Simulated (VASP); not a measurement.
A run of VASP 6.6.1:

Contents of INCAR:

```
PREC     = Accurate       # precision mode
ENCUT    = 500            # plane-wave cutoff, eV
EDIFF    = 1E-6           # SCF threshold, eV
ISMEAR   = 0              # smearing method
SIGMA    = 0.2            # smearing width, eV
LREAL    = False          # projectors in reciprocal space
LASPH    = True           # aspherical terms in the spheres
NELM     = 120            # most SCF steps
ALGO     = Normal         # electronic algorithm
ISIF     = 2              # what is computed and relaxed
LWAVE    = False          # write WAVECAR
LCHARG   = False          # write CHGCAR
GGA      = PE             # functional
NBANDS   = 53             # bands
GGA_COMPAT= False
```

The input KPOINTS:

```
Automatic mesh
0
Gamma
  3 3 3
```

The input POSCAR:

```
TiGe4Pd2
1.0
    4.7514425097      0.0000000000      0.0000000000
    0.0000000000      4.7514425097      0.0000000000
    0.0000000000      0.0000000000      6.2427278301
Ti Ge Pd
1 4 2
Direct
    0.0000000000      0.0000000000      0.0000000000
    0.3223419150      0.3223419150      0.2097633232
    0.3223419150      0.6776580850      0.7902366768
    0.6776580850      0.6776580850      0.2097633232
    0.6776580850      0.3223419150      0.7902366768
    0.0000000000      0.5000000000      0.5000000000
    0.5000000000      0.0000000000      0.5000000000
```

Potentials or basis: VASP PAW PBE potentials, release 64 (Ti_sv, Ge_d, Pd).

Run with:

```bash
$ cat potpaw_PBE.64/Ti_sv/POTCAR potpaw_PBE.64/Ge_d/POTCAR potpaw_PBE.64/Pd/POTCAR > POTCAR
$ mpirun -np 1 vasp_std > vasp.out
```

Hardware: 1 thread of Intel Xeon 8481C (shared host).

Task: Estimate the wall time of this run.

Result: Wall time 2.1 min on 1 thread of Intel Xeon 8481C, on a shared host, peak memory 0.25 GiB. Counts: scf iterations 17, k points 6.
